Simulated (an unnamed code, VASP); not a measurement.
## One calculation of Ba2H3NO6, two programs

File INCAR:

```
ALGO = Normal ; EDIFF = 1E-7
EDIFFG = -0.02 ; ENCUT = 520
GGA = PE ; IBRION = 2
ISIF = 2 ; ISMEAR = -1
LASPH = T ; LCHARG = F
LREAL = F ; LWAVE = F
NELM = 100 ; NSW = 80
PREC = Accurate ; SIGMA = 0.02
```

Contents of KPOINTS:

```
k-points
0
Gamma
  4 4 6
```

File POSCAR:

```
Ba2H3NO6
1.0
    6.9069000000      0.0000000000      0.0000000000
   -3.4534500000      5.9815508614      0.0000000000
    0.0000000000      0.0000000000      3.8028000000
Ba H N O
2 3 1 6
Direct
    0.3333333333      0.6666666667      0.0000000000
    0.6666666667      0.3333333333      0.0000000000
    0.3310000000      0.0000000000      0.5000000000
    0.6690000000      0.6690000000      0.5000000000
    0.0000000000      0.3310000000      0.5000000000
    0.0000000000      0.0000000000      0.0000000000
    0.1796000000      0.1796000000      0.0000000000
    0.0000000000      0.8204000000      0.0000000000
    0.8204000000      0.0000000000      0.0000000000
    0.4486000000      0.0000000000      0.5000000000
    0.5514000000      0.5514000000      0.5000000000
    0.0000000000      0.4486000000      0.5000000000
```

Input for the unnamed code:

```yaml
crystal:
  lattice:
    - [6.9069, 0.0, 0.0]
    - [-3.45345, 5.9815508614, 0.0]
    - [0.0, 0.0, 3.8028]
  atoms:
    - { symbol: Ba, position: [0.3333333333, 0.6666666667, 0.0] }
    - { symbol: Ba, position: [0.6666666667, 0.3333333333, 0.0] }
    - { symbol: H, position: [0.331, 0.0, 0.5] }
    - { symbol: H, position: [0.669, 0.669, 0.5] }
    - { symbol: H, position: [0.0, 0.331, 0.5] }
    - { symbol: "N", position: [0.0, 0.0, 0.0] }
    - { symbol: O, position: [0.1796, 0.1796, 0.0] }
    - { symbol: O, position: [0.0, 0.8204, 0.0] }
    - { symbol: O, position: [0.8204, 0.0, 0.0] }
    - { symbol: O, position: [0.4486, 0.0, 0.5] }
    - { symbol: O, position: [0.5514, 0.5514, 0.5] }
    - { symbol: O, position: [0.0, 0.4486, 0.5] }
kpoints:
  mp_grid: { grid: [4, 4, 6] }
scf:
  occupations: { method: fermi_dirac, width: 0.02 }
hamiltonian:
  xc: pbe
  pseudopotentials: { kind: paw }
output:
  forces: true
  stress: true
  populations: true
  efg:
    quadrupole_moments_barn: { Ba: 0.236, H: 0.00285783, "N": 0.02044, O: -0.02558 }
    contact_densities: true
  write_density: true
  write_potential: true
  elf: true
  volumetric_format: npy
relax:
  f_tol: 0.02
  max_steps: 60
```

Alike in both runs: task relaxation of the atoms; functional PBE; k mesh 4 × 4 × 6; occupations fermi-dirac, width 0.02 eV; no spin polarisation.

|  | VASP | unnamed code |
| --- | --- | --- |
| version | VASP 6.6.1 | unnamed code |
| potentials or method | VASP PAW PBE potentials, release 64 (Ba_sv, H, N, O) | plane-wave PAW, scalar-relativistic |
| plane-wave cutoff (eV) | 520 | 420 |
| valence electrons in the cell | 64 | 64 |

|  | VASP | unnamed code | unnamed code less VASP |
| --- | --- | --- | --- |
| gap on the k mesh at the Fermi level, each at its own relaxed structure (eV) | 2.59 | 2.70 | +0.109 |

The unnamed code's warnings: stress scf threshold loose.

Neither program's run includes spin-orbit coupling. Noted on VASP's run: the standard files for N, O and F lose accuracy on very short bonds.

Run times:

|  | unnamed code | VASP |
| --- | --- | --- |
| wall time | 46 s | not given |
| run on | 1 thread | 1 core |
| processor | Intel Xeon 6975P-C (Granite Rapids) | Intel Xeon Platinum 8488C (Sapphire Rapids) |
| launch command | `dft run input.yaml --threads 1 --pin off --max-ram 2560MiB --backend cpu --events-out ev --progress --plain --runs-dir out` | `mpirun -np 1 vasp_std > vasp.out` |

Each run was timed once on a host shared with other jobs, which can slow it. The unnamed code's time covers its whole relaxation, of 7 steps. The unnamed code was a development build.
